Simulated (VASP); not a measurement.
Runs of VASP 6.6.1 on CoSn. The structure is that of space group P6/mmm (No. 191), or close to it. The cells are those of the table. 

```csv
task,cell,k mesh,cutoff (eV),smearing,gap on the mesh (eV),pressure (GPa)
single point,"a = 5.220, b = 5.220, c = 4.168 Å, angles 90.0, 90.0, 120.0°, 6 atoms",12 × 12 × 8,520,gaussian 0.1 eV,none,-0.1
relaxation of shape and atoms at fixed volume,"relaxed from a = 5.322, b = 5.322, c = 4.250 Å, angles 90.0, 90.0, 120.0°, 6 atoms",12 × 12 × 8,600,gaussian 0.1 eV,none,-7.4
single point,"a = 5.271, b = 5.271, c = 4.210 Å, angles 90.0, 90.0, 120.0°, 6 atoms",12 × 12 × 8,520,gaussian 0.1 eV,none,-4.1
single point,"a = 5.011, b = 5.011, c = 4.261 Å, angles 90.0, 90.0, 120.0°, 6 atoms",12 × 12 × 8,520,gaussian 0.1 eV,none,10.7
single point,"a = 5.220, b = 5.220, c = 4.252 Å, angles 90.0, 90.0, 120.0°, 6 atoms",12 × 12 × 8,520,gaussian 0.1 eV,none,(a)
single point,"a = 5.220, b = 5.220, c = 4.168 Å, angles 90.0, 90.0, 120.0°, 6 atoms",6 × 6 × 8,520,gaussian 0.15 eV,none,-0.1
single point,"a = 4.907, b = 4.907, c = 4.319 Å, angles 90.0, 90.0, 120.0°, 6 atoms",12 × 12 × 8,520,gaussian 0.1 eV,none,17.8
```

Alike in all rows: level PBEsol; potentials or basis VASP PAW PBE potentials, release 64 (Co, Sn_d); no spin polarisation.

Task: Fill in the values left out.

Result: (a) -2.8.

Caveats: the PAW data sets were made with another functional, which shifts forces and pressure a little; spin-orbit coupling is left out, which moves the levels of the heavy elements; the run has no spin polarisation; the cell stands under pressure (at least some runs); the relaxation stopped at its first step, so nothing moved (at least some runs); the cell stands under tension (at least some runs).

A k mesh can miss the band edges, and the runs leave out spin-orbit coupling on Sn.

A gap of «none» marks levels without a gap at the run's occupations.

Wall times with 6 atoms in the input: PBEsol single point (6 runs), 2.6 to 8 min each; PBEsol cell relaxation, 15 min. They ran on one MPI rank of various AMD EPYC and Intel Xeon processors. Launch command: `mpirun -np 1 vasp_std > vasp.out`. Each time covers all that its run computed. The hosts were shared with other jobs.
